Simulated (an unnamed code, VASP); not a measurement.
# Two plane-wave programs on Na

```xyz
4
Lattice="3.9683 0.0000 0.0000 -1.9842 3.4367 0.0000 0.0000 0.0000 12.9361" Properties=species:S:1:pos:R:3 pbc="T T T"
Na    0.0000    0.0000    0.0000
Na    0.0000    2.2911    3.2340
Na    0.0000    0.0000    6.4680
Na    1.9842    1.1456    9.7021
```

Change from the starting cell: equal strain along all axes, cell held, atoms relaxed: +6.0 %.

Alike in both runs: task single point; functional PBE; k mesh 18 × 18 × 6; occupations gaussian, width 0.1 eV; no spin polarisation.

|  | VASP | unnamed code |
| --- | --- | --- |
| version | VASP 6.6.1 | unnamed code |
| potentials or method | VASP PAW PBE potentials, release 64 (Na_pv) | scalar-relativistic, plane waves, PAW |
| plane-wave cutoff (eV) | 520 | 420 |
| valence electrons in the cell | 28 | 36 |

|  | VASP | unnamed code | unnamed code less VASP |
| --- | --- | --- | --- |
| gap on the k mesh at the Fermi level (eV) | none | none | - |
| pressure (GPa) | -1.0 | -1.0 | 0.00 |

A gap of «none» marks a metal or a gap that the smearing closes. The functional is the same, so the differences come from potentials, cutoffs and numerics. VASP's potentials hold 28 valence electrons a cell and the unnamed code's 36, so a difference there can come from the potentials and not from the codes.

Run times:

|  | VASP | unnamed code |
| --- | --- | --- |
| wall time | not given | 17 s |
| run on | 1 core | 1 thread |
| processor | Intel Xeon Platinum 8259CL (Skylake/Cascade Lake) | Arm Neoverse V2 |
| launch command | `mpirun -np 1 vasp_std > vasp.out` | `dft run input.yaml --threads 1 --pin off --max-ram 2560MiB --backend cpu --events-out ev --progress --plain --runs-dir out` |

Each run was timed once on a shared host, so it is rough. A time includes anything else that the run computed. The unnamed code was a development build.
